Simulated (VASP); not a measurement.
A run of VASP 6.6.1:

Contents of INCAR:

```
SYSTEM = In
PREC = Accurate
ENCUT = 520
EDIFF = 1E-8
ISMEAR = -1
SIGMA = 0.03
LREAL = .False.
LASPH = .True.
NELM = 100
ALGO = Normal
ISIF = 2
LWAVE = .False.
LCHARG = .False.
GGA = PE
LEFG = .True.
NBANDS = 12
```

KPOINTS

```
regular mesh
0
Gamma
  12 12 12
  0 0 0
```

The input POSCAR:

```
In
1.0
    3.0868426646      0.0000000000      0.0000000000
    0.0000000000      3.0868426646      0.0000000000
    0.0000000000      0.0000000000      3.0868426646
In
1
Direct
    0.0000000000      0.0000000000      0.0000000000
```

Potentials or basis: VASP PAW PBE potentials, release 64 (In_d).

Run with:

```console
$ cat potpaw_PBE.64/In_d/POTCAR > POTCAR
$ mpirun -np 1 vasp_std > vasp.out
```

Hardware: 1 thread of Intel(R) Xeon(R) 6975P-C (Granite Rapids) (shared host).

Problem. Estimate the wall time of this run.

Solution. Run time: 9.1 s on 1 thread of Intel(R) Xeon(R) 6975P-C (Granite Rapids), on a shared host, peak memory 0.15 GiB. Counts: scf iterations 14, k points 84.
